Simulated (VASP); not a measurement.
Input of a VASP 6.6.1 run:

File INCAR:

```
SYSTEM = InAs
ALGO = Normal
DIPOL = 0.5 0.5 0.390
EDIFF = 1E-6
ENCUT = 400
GGA = PE
GGA_COMPAT = .FALSE.
IDIPOL = 3
ISIF = 2
ISMEAR = -1
IVDW = 12
LASPH = .TRUE.
LCHARG = .TRUE.
LDIPOL = .TRUE.
LELF = .TRUE.
LREAL = .FALSE.
LVACPOTAV = .TRUE.
LVHAR = .TRUE.
LWAVE = .FALSE.
NBANDS = 26
NELM = 120
NELMDL = -8
PREC = Accurate
SIGMA = 0.05
```

File KPOINTS:

```
k-points
0
G
  6 6 1
  0 0 0
```

File POSCAR:

```
InAs
1.0
    4.3353547912      0.0000000000      0.0000000000
   -2.1676773956      3.7545273836      0.0000000000
    0.0000000000      0.0000000000     18.8390652132
In As
2 2
Direct
    0.3333333333      0.6666666667      0.2744049425
    0.4444444444      1.2222222222      0.5403168946
    0.6666666667      0.3333333333      0.2388653550
    0.7777777778      0.8888888889      0.5047773071
```

Potentials or basis: VASP PAW PBE potentials, release 64 (In_d, As).

Launch:

```bash
$ cat potpaw_PBE.64/In_d/POTCAR potpaw_PBE.64/As/POTCAR > POTCAR
$ mpirun -np 1 vasp_std > vasp.out
```

**Question.** Estimate the band gap on the k mesh.

**Answer.** 0.18 eV, direct.

**Question.** Estimate the dispersion energy per atom.

**Answer.** -0.168 eV.

**Question.** Predict the largest force.

**Answer.** 0.132 eV/Å.

Forces on the atoms (eV/Å):
```
In   0.009  0.005  0.131
In   0.009  0.005 -0.051
As  -0.001 -0.001 -0.008
As  -0.017 -0.010 -0.073
```

Caveat: spin-orbit coupling is left out, which moves the levels of the heavy elements.

Run time: the PBE+D3(BJ) single point behind this (4 atoms in its input) took 58 s of wall time on one MPI rank of AMD EPYC 9R45 (Zen 5). The host was shared with other jobs, which can slow a run.
